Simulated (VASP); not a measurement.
# S (Fmmm) in VASP: a series of runs

S is run at these levels: PBE; tasks: single point, relaxation of cell and atoms.

All numbers are computed with VASP 6.6.1; they aren't measurements. Logs are shortened: lines on timing, memory, paths and dates and some standing lists are left out, and cuts for length are marked.

### 1 The cell of the first run

Symmetry: Fmmm, No. 69, orthorhombic system. Conventional cell: a = 2.767 Å, b = 6.027 Å, c = 6.353 Å, α = 90.00°, β = 90.00°, γ = 90.00°. S (site symmetry mmm) has 10 S at 2.77 to 3.46 Å within 3.6 Å.

The cell was generated, and may not be a known phase.

### 2 Single point, PBE

INCAR

```
ALGO = Normal
EDIFF = 1E-7
ENCUT = 520
GGA = PE
ISIF = 2
ISMEAR = 0
LASPH = True
LCHARG = True
LELF = True
LREAL = False
LVHAR = True
LWAVE = False
NBANDS = 9
NELM = 80
PREC = Accurate
SIGMA = 0.1
```

KPOINTS

```
k-points
0
Gamma
  8 8 8
```

POSCAR

```
S
1.0
    0.0000000000      3.0134760300      3.1764690500
    1.3833976900      0.0000000000      3.1764690500
    1.3833976900      3.0134760300      0.0000000000
S
1
Direct
    0.5000000000      0.5000000000      0.5000000000
```

Potentials or basis: VASP PAW PBE potentials, release 64 (S).

Command:

```
$ cat potpaw_PBE.64/S/POTCAR > POTCAR
$ mpirun -np 1 vasp_std > vasp.out
```

OUTCAR:

```text
EDIFF = 1E-7
   ENCUT = 520
   GGA = PE
   ISIF = 2
   ISMEAR = 0
   LASPH = True
   LREAL = False
   NELM = 80
   PREC = Accurate

 ion  position               nearest neighbor table
   1  0.500  0.500  0.500-

  LATTYP: Found a face centered orthorhombic cell.
 ALAT       =     2.7667953800
 B/A-ratio  =     2.1783150657
 C/A-ratio  =     2.2961358639

  Lattice vectors:

 A1 = (   0.0000000000,   3.0134760300,   3.1764690500)
 A2 = (   1.3833976900,   0.0000000000,   3.1764690500)
 A3 = (   1.3833976900,   3.0134760300,   0.0000000000)

Analysis of symmetry for initial positions (statically):
=====================================================================
 Subroutine PRICEL returns:
 Original cell was already a primitive cell.

 Routine SETGRP: Setting up the symmetry group for a
 face centered orthorhombic supercell.

 Subroutine GETGRP returns: Found  8 space group operations
 (whereof  8 operations were pure point group operations)
 out of a pool of  8 trial point group operations.

The static configuration has the point symmetry D_2h.

Analysis of symmetry for dynamics (positions and initial velocities):
=====================================================================
 Subroutine PRICEL returns:
 Original cell was already a primitive cell.

 Routine SETGRP: Setting up the symmetry group for a
 face centered orthorhombic supercell.

 Subroutine GETGRP returns: Found  8 space group operations
 (whereof  8 operations were pure point group operations)
 out of a pool of  8 trial point group operations.

The dynamic configuration has the point symmetry D_2h.

 Subroutine INISYM returns: Found  8 space group operations
 (whereof  8 operations are pure point group operations),
 and found     1 'primitive' translations

----------------------------------------------------------------------------------------

                                     Primitive cell

  volume of cell :      26.4844

  direct lattice vectors                    reciprocal lattice vectors
     0.000000000  3.013476030  3.176469050    -0.361428968  0.165921346  0.157407484
     1.383397690  0.000000000  3.176469050     0.361428968 -0.165921346  0.157407484
     1.383397690  3.013476030  0.000000000     0.361428968  0.165921346 -0.157407484

  length of vectors
     4.378469300  3.464642087  3.315844832     0.427712413  0.427712413  0.427712413

  position of ions in fractional coordinates (direct lattice)
     0.500000000  0.500000000  0.500000000

  ion indices of the primitive-cell ions
   primitive index   ion index
                 1           1

----------------------------------------------------------------------------------------

 KPOINTS: k-points

Automatic generation of k-mesh.
 Grid dimensions read from file:
 generate k-points for:    8    8    8

 Generating k-lattice:

  Cartesian coordinates                     Fractional coordinates (reciprocal lattice)
    -0.045178621  0.020740168  0.019675935     0.125000000 -0.000000000  0.000000000
     0.045178621 -0.020740168  0.019675935    -0.000000000  0.125000000  0.000000000
     0.045178621  0.020740168 -0.019675935     0.000000000  0.000000000  0.125000000

  Length of vectors
     0.053464052  0.053464052  0.053464052

  Shift w.r.t. Gamma in fractional coordinates (k-lattice)
     0.000000000  0.000000000  0.000000000

 Subroutine IBZKPT returns following result:
 ===========================================

 Found     95 irreducible k-points:

 Following reciprocal coordinates:
            Coordinates               Weight
  0.000000  0.000000  0.000000      1.000000
  0.125000  0.000000  0.000000      8.000000
  0.250000  0.000000  0.000000      8.000000
  0.375000  0.000000  0.000000      8.000000
  0.500000  0.000000  0.000000      4.000000
  0.125000  0.125000  0.000000      2.000000
[... 16 lines left out ...]
  0.250000  0.000000  0.125000      8.000000
  0.375000  0.000000  0.125000      8.000000
 [... further k-points ...]
   k-points           NKPTS =     95   k-points in BZ     NKDIM =     95   number of bands    NBANDS=      9
   number of dos      NEDOS =    301   number of ions     NIONS =      1
   total plane-waves  NPLWV =  28224
   dimension x,y,z NGX =    36 NGY =   28 NGZ =   28
   dimension x,y,z NGXF=    72 NGYF=   56 NGZF=   56
   ions per type =               1
   NGX,Y,Z   is equivalent  to a cutoff of  13.67, 13.44, 14.04 a.u.
   NGXF,Y,Z  is equivalent  to a cutoff of  27.34, 26.87, 28.08 a.u.
 SYSTEM =  unknown system
   PREC   = accura    normal or accurate (medium, high low for compatibility)
   ISTART =      0    job   : 0-new  1-cont  2-samecut
   ICHARG =      2    charge: 1-file 2-atom 10-const
   ISPIN  =      1    spin polarized calculation?
   LNONCOLLINEAR =      F non collinear calculations
   LSORBIT =      F    spin-orbit coupling
   LASPH  =      T    aspherical Exc in radial PAW
   ENCUT  =  520.0 eV  38.22 Ry    6.18 a.u.   8.14  6.44  6.17*2*pi/ulx,y,z
   NELM   =     80;   NELMIN=  2; NELMDL= -5     # of ELM steps
   EDIFF  = 0.1E-06   stopping-criterion for ELM
   LREAL  =      F    real-space projection
   EDIFFG = 0.1E-05   stopping-criterion for IOM
   NSW    =      0    number of steps for IOM
   IBRION =     -1    ionic relax: 0-MD 1-quasi-New 2-CG
   NFREE  =      0    steps in history (QN), initial steepest desc. (CG)
   ISIF   =      2    stress and relaxation
   ISYM   =      2    0-nonsym 1-usesym 2-fastsym
   POTIM  = 0.5000    time-step for ionic-motion
   TEBEG  =    0.0;   TEEND  =   0.0 temperature during run
   PSTRESS=    0.0 pullay stress
   NELECT =       6.0000    total number of electrons
   NUPDOWN=      -1.0000    fix difference up-down
   EMIN   =  10.00;   EMAX   =-10.00  energy-range for DOS
   EFERMI =   0.00;   METHOD = LEGACY
   ISMEAR =     0;   SIGMA  =   0.10  broadening in eV -4-tet -1-fermi 0-gaus
   EFERMI_NEDOS =   21; number of points for ismear=-14 and -15
   IALGO  =     38    algorithm
   IMIX   =      4    mixing-type and parameters
     AMIX     =   0.40;   BMIX     =  1.00
     AMIX_MAG =   1.60;   BMIX_MAG =  1.00
  volume/ion in A,a.u.               =      26.48       178.73
  Fermi-wavevector in a.u.,A,eV,Ry     =   0.997996  1.885939 13.551347  0.995996
  Thomas-Fermi vector in A             =   2.130190
   LORBIT       =      0    0 simple, 1 ext, 2 COOP (PROOUT), +10 PAW based schemes
   GGA     = PE    functional components
   LHFCALC =     F    Hartree Fock is set to
   AEXX    =    0.0000 exact exchange contribution
   IVDW    =     0    specifies the selected vdW correction
   LEPSILON=     F    determine dielectric tensor
   LRPA    =     F    only Hartree local field effects (RPA)
 non-spin polarized calculation
 Gauss-broadening in eV      SIGMA  =   0.10
  energy-cutoff  :      520.00
  volume of cell :       26.48
 maximum number of plane-waves:       726
 NGX is ok and might be reduce to    36

 number of electron       6.0000000 magnetization

 Free energy of the ion-electron system (eV)
  ---------------------------------------------------
  ext. energy  EPLUGINS =         0.00000000
  ---------------------------------------------------
  free energy    TOTEN  =        -2.50799273 eV

  energy without entropy =       -2.49825175  energy(sigma->0) =       -2.50312224

 E-fermi :   1.4278     XC(G=0):  -8.6837

 val. band max:        1.4151478830   @ k =  -0.1250   0.2500   0.1250
 cond. band min:       1.4283033893   @ k =   0.5000   0.0000   0.0000
 fundamental gap:      0.0131555064
 Fermi energy:         1.4278337303

 k-point     1 :       0.0000    0.0000    0.0000
  band No.  band energies     occupation
      1     -11.7949      2.00000
      2       1.4439      0.82069
      3       2.0133      0.00000
      4       4.7599      0.00000
      5       8.6985      0.00000
      6      10.4064      0.00000
      7      14.0628      0.00000
      8      17.6118      0.00000
      9      18.1552      0.00000

 k-point     2 :       0.1250    0.0000    0.0000
  band No.  band energies     occupation
      1     -11.5073      2.00000
      2       1.3630      1.64083
      3       1.8430      0.00000
      4       3.4734      0.00000
      5       9.3216      0.00000
      6      10.9436      0.00000
      7      15.4325      0.00000
      8      15.7648      0.00000
      9      15.9040      0.00000

 k-point     3 :       0.2500    0.0000    0.0000
  band No.  band energies     occupation
      1     -10.6970      2.00000
      2       0.5711      2.00000
      3       1.4142      1.15257
      4       1.8177      0.00000
      5      10.2364      0.00000
      6      11.3267      0.00000
      7      13.7732      0.00000
      8      14.6741      0.00000
      9      16.7368      0.00000

 k-point     4 :       0.3750    0.0000    0.0000
  band No.  band energies     occupation
      1      -9.6020      2.00000
      2      -1.6474      2.00000
      3       1.3972      1.33471
      4       1.5828      0.02841
      5       9.3704      0.00000
      6      10.2282      0.00000
      7      15.0598      0.00000
      8      15.8553      0.00000
      9      16.7743      0.00000

 k-point     5 :       0.5000    0.0000    0.0000
  band No.  band energies     occupation
      1      -8.9721      2.00000
      2      -2.7126      2.00000
      3       1.4283      0.99470
      4       1.5556      0.07067
      5       8.7718      0.00000
      6       9.6770      0.00000
      7      15.5334      0.00000
      8      16.2278      0.00000
      9      18.6591      0.00000

 k-point     6 :       0.1250    0.1250    0.0000
  band No.  band energies     occupation
      1     -11.6955      2.00000
      2       0.6770      2.00000
      3       2.0645      0.00000
      4       4.7064      0.00000
      5       9.4898      0.00000
      6      10.8157      0.00000
      7      13.9033      0.00000
      8      17.4687      0.00000
      9      17.5480      0.00000
[... 169 lines left out ...]
 k-point    21 :       0.5000    0.5000    0.0000
  band No.  band energies     occupation
      1     -11.0110      2.00000
      2      -2.3859      2.00000
      3       2.3852      0.00000
      4       4.4145      0.00000
      5      11.5152      0.00000
      6      12.8743      0.00000
      7      14.3392      0.00000
      8      14.9204      0.00000
      9      16.7727      0.00000

 k-point    22 :       0.1250    0.0000    0.1250
  band No.  band energies     occupation
      1     -11.6630      2.00000
      2       1.0890      2.00000
      3       1.5239      0.17439
      4       4.6764      0.00000
      5       9.1196      0.00000
      6      11.3179      0.00000
      7      13.8475      0.00000
      8      17.1640      0.00000
      9      17.9792      0.00000

 k-point    23 :       0.2500    0.0000    0.1250
  band No.  band energies     occupation
      1     -11.2596      2.00000
      2       0.3959      2.00000
      3       1.5213      0.18608
      4       3.3125      0.00000
      5       9.9292      0.00000
      6      12.1762      0.00000
      7      15.0940      0.00000
      8      15.3022      0.00000
      9      16.8568      0.00000

 k-point    24 :       0.3750    0.0000    0.1250
  band No.  band energies     occupation
      1     -10.3843      2.00000
      2      -0.1985      2.00000
      3       0.9497      2.00000
      4       1.6017      0.01394
      5      10.5340      0.00000
      6      11.8739      0.00000
      7      13.7642      0.00000
      8      15.5301      0.00000
      9      17.6174      0.00000

 [... further k-points ...]

------------------------ aborting loop because EDIFF is reached ----------------------------------------

  FORCE on cell =-STRESS in cart. coord.  units (eV):
  Direction    XX          YY          ZZ          XY          YZ          ZX
  --------------------------------------------------------------------------------------
  -------------------------------------------------------------------------------------
  Total       -3.3350097     -1.5487027     -0.9868215      0.0000000      0.0000000      0.0000000
  in kB     -201.7521982    -93.6891332    -59.6979989      0.0000000      0.0000000      0.0000000
  external PRESSURE =    -118.3797768 kB  Pullay stress =       0.0000000 kB

 VOLUME and BASIS-vectors are now :
 -----------------------------------------------------------------------------
  energy-cutoff  :      520.00
  volume of cell :       26.48
      direct lattice vectors                 reciprocal lattice vectors
     0.000000000  3.013476030  3.176469050    -0.361428968  0.165921346  0.157407484
     1.383397690  0.000000000  3.176469050     0.361428968 -0.165921346  0.157407484
     1.383397690  3.013476030  0.000000000     0.361428968  0.165921346 -0.157407484

 POSITION                                       TOTAL-FORCE (eV/Angst)
 -----------------------------------------------------------------------------------
      1.38340      3.01348      3.17647         0.000000     -0.000000      0.000000
 -----------------------------------------------------------------------------------
    total drift:                                0.000000      0.000000      0.000000

  FREE ENERGIE OF THE ION-ELECTRON SYSTEM (eV)
  ---------------------------------------------------
  free  energy   TOTEN  =        -2.5079927288 eV

  energy  without entropy=       -2.4982517455  energy(sigma->0) =       -2.50312224
```

Run time: 28 s. Hardware: 1 thread of Intel Xeon 6975P-C, shared host; peak memory 0.17 GiB.

What came out:

```yaml
Free_energy: -2.5080 eV
Pressure: -11.8 GPa
Band_gap_on_the_k_mesh: zero (bands 3 and 4 overlap by 2.47 eV)
```

Caveat: the stress differs along the axes, from -20 to -6 GPa.

### 3 Relaxation of cell and atoms, PBE

INCAR

```
PREC = Accurate
ENCUT = 600
EDIFF = 1E-7
ISMEAR = 0
SIGMA = 0.1
LREAL = False
LASPH = True
NELM = 100
ALGO = Normal
ISIF = 3
LWAVE = False
LCHARG = False
GGA = PE
IBRION = 2
NSW = 90
EDIFFG = -0.04
```

KPOINTS

```
regular mesh
0
Gamma
  8 8 8
```

POSCAR is that of step 2.

Potentials or basis: VASP PAW PBE potentials, release 64 (S).

Command:

```
$ cat potpaw_PBE.64/S/POTCAR > POTCAR
$ mpirun -np 1 vasp_std > vasp.out
```

Wall time 5.1 min (1 thread of Intel Xeon 6975P-C, shared host); peak memory 0.18 GiB.

The run converged. Its results:

```yaml
Free_energy: -3.1879 eV
Relaxed_volume: 25.27 Å³/atom
Relaxed_cell: a = 5.127 Å, b = 4.630 Å, c = 2.725 Å, α = 84.12°, β = 63.95°, γ = 31.92°
Space_group_after_relaxing_to_0.1_Å: Fmmm (No. 69)
Energy_gained_by_relaxing: 680.0 meV/atom
Ionic_steps: 24
Pressure_after_relaxing: 0.0 GPa
Band_gap_on_the_k_mesh: zero (bands 3 and 4 overlap by 4.09 eV)
```

Step by step:
```
step  energy change (eV)  largest force (eV/Å)  pressure (GPa)  volume (Å³)
   1              0.0000                0.0000          -11.81        26.48
   2             -0.4758                0.0000           -1.53        19.60
   3             -0.4764                0.0000           -0.84        19.41
   4             -0.5591                0.0000            0.11        18.48
   5             -0.4617                0.0000           13.33        16.30
   6             -0.5896                0.0000            2.02        17.89
   7             -0.5888                0.0000            3.38        17.61
   8             -0.5910                0.0000            2.63        17.75
   9             -0.6114                0.0000            1.19        18.47
  10             -0.6367                0.0000           -1.30        20.66
  11             -0.6465                0.0000           -1.17        20.89
  12             -0.6673                0.0000           -0.34        21.57
  13             -0.6559                0.0000            2.91        22.85
  14             -0.6714                0.0000            0.67        22.08
  15             -0.6715                0.0000            0.59        22.04
  16             -0.6726                0.0000            0.57        22.24
  17             -0.6756                0.0000            0.55        22.86
  18             -0.6787                0.0000            0.60        24.09
  19             -0.6774                0.0000            0.70        26.53
  20             -0.6793                0.0000            0.66        24.94
  21             -0.6796                0.0000           -0.32        25.40
  22             -0.6799                0.0000            0.08        25.21
  23             -0.6800                0.0000           -0.04        25.31
  24             -0.6800                0.0000            0.00        25.27
```

Final structure:
```cif
data_structure
_symmetry_space_group_name_H-M 'P 1'
_symmetry_Int_Tables_number 1
_cell_length_a 5.1265
_cell_length_b 4.6301
_cell_length_c 2.7252
_cell_angle_alpha 84.124
_cell_angle_beta 63.952
_cell_angle_gamma 31.924
_cell_volume 25.27
loop_
_atom_site_label
_atom_site_type_symbol
_atom_site_fract_x
_atom_site_fract_y
_atom_site_fract_z
_atom_site_occupancy
S1 S 0.50000 0.50000 0.50000 1
```

Levels at points of the mesh, in eV from the Fermi level:
```
           k point  band 1  band 2  band 3  band 4  band 5  band 6  band 7
(0.00, 0.00, 0.00)  -16.47   -4.43    2.59    3.59    7.96    9.83   15.18
(0.50, 0.00, 0.00)   -9.82   -7.53    0.23    0.84    6.67    7.41   13.46
(0.50, 0.50, 0.00)  -16.43   -5.07    2.60    7.95    7.96    9.00    9.88
(0.50, 0.00, 0.50)  -13.34   -7.34   -1.88    6.32    6.42    8.48   10.53
(0.00, 0.50, 0.50)  -13.31   -7.29   -2.26    4.98    6.31   11.07   13.07
```

Caveat: a cell axis changed by over 15 % at a fixed basis, so the end point is rough.

### 4 Single point, PBE

This run uses another cell than the first one, of 36.04 Å³/atom.

INCAR

```
PREC = Accurate
ENCUT = 520
EDIFF = 1E-6
ISMEAR = 0
SIGMA = 0.1
LREAL = F
LASPH = T
NELM = 100
ALGO = Normal
ISIF = 2
LWAVE = F
LCHARG = F
GGA = PE
NBANDS = 9
```

KPOINTS

```
Automatic mesh
0
Gamma
  26 26 26
```

POSCAR

```
S
1.0
    0.0000000000      4.1513476063      4.1310047815
    1.0506793198      0.0000000000      4.1310047815
    1.0506793198      4.1513476063      0.0000000000
S
1
Direct
    0.5000000000      0.5000000000      0.5000000000
```

Command:

```
$ cat potpaw_PBE.64/S/POTCAR > POTCAR
$ mpirun -np 1 vasp_std > vasp.out
```

Wall time 12 min (1 thread of Intel Xeon 6975P-C, shared host); peak memory 0.76 GiB.

It converged, with:

```yaml
Free_energy: -3.4395 eV
Pressure: -0.2 GPa
Band_gap_on_the_k_mesh: zero (bands 3 and 4 overlap by 2.75 eV)
```

Stress tensor (GPa, compression positive):
```
-0.56  0.00  0.00
 0.00 -0.03  0.00
 0.00  0.00 -0.01
```

Levels at points of the mesh, in eV from the Fermi level:
| k point | band 1 | band 2 | band 3 | band 4 | band 5 | band 6 | band 7 | band 8 |
| --- | --- | --- | --- | --- | --- | --- | --- | --- |
| (0.00, 0.00, 0.00) | -15.69 | -3.49 | -3.47 | 3.52 | 6.33 | 10.61 | 10.69 | 13.56 |
| (0.50, 0.00, 0.00) | -8.25 | -7.80 | 1.22 | 1.24 | 7.21 | 7.34 | 13.60 | 13.94 |
| (0.50, 0.50, 0.00) | -15.61 | -4.42 | -3.39 | 5.48 | 7.60 | 8.42 | 10.68 | 11.21 |
| (0.50, 0.00, 0.50) | -15.61 | -4.41 | -3.38 | 5.47 | 7.58 | 8.48 | 10.68 | 11.15 |
| (0.00, 0.50, 0.50) | -15.54 | -4.25 | -4.23 | 4.96 | 10.59 | 10.66 | 10.78 | 10.84 |

### 5 The runs side by side

| task | cell | k mesh | cutoff (eV) | gap on the mesh (eV) | pressure (GPa) |
| --- | --- | --- | --- | --- | --- |
| single point | a = 4.378, b = 3.465, c = 3.316 Å, angles 80.4, 51.3, 48.3°, 1 atom | 8 × 8 × 8 | 520 | none | -11.8 |
| relaxation of cell and atoms | relaxed from a = 4.378, b = 3.465, c = 3.316 Å, angles 80.4, 51.3, 48.3°, 1 atom | 8 × 8 × 8 | 600 | none | 0.0 |
| single point | a = 5.857, b = 4.263, c = 4.282 Å, angles 86.5, 46.6, 46.9°, 1 atom | 26 × 26 × 26 | 520 | none | -0.2 |

Alike in all rows: level PBE; potentials or basis VASP PAW PBE potentials, release 64 (S); no spin polarisation; smearing gaussian 0.1 eV.

Caveats: the stress differs along the axes, from -20 to -6 GPa (at least some runs); a cell axis changed by over 15 % at a fixed basis, so the end point is rough (at least some runs).

Absolute energies hang on the potentials; compare differences alone.

The gap in the log of VASP goes by the Fermi energy; the results here count the filled bands.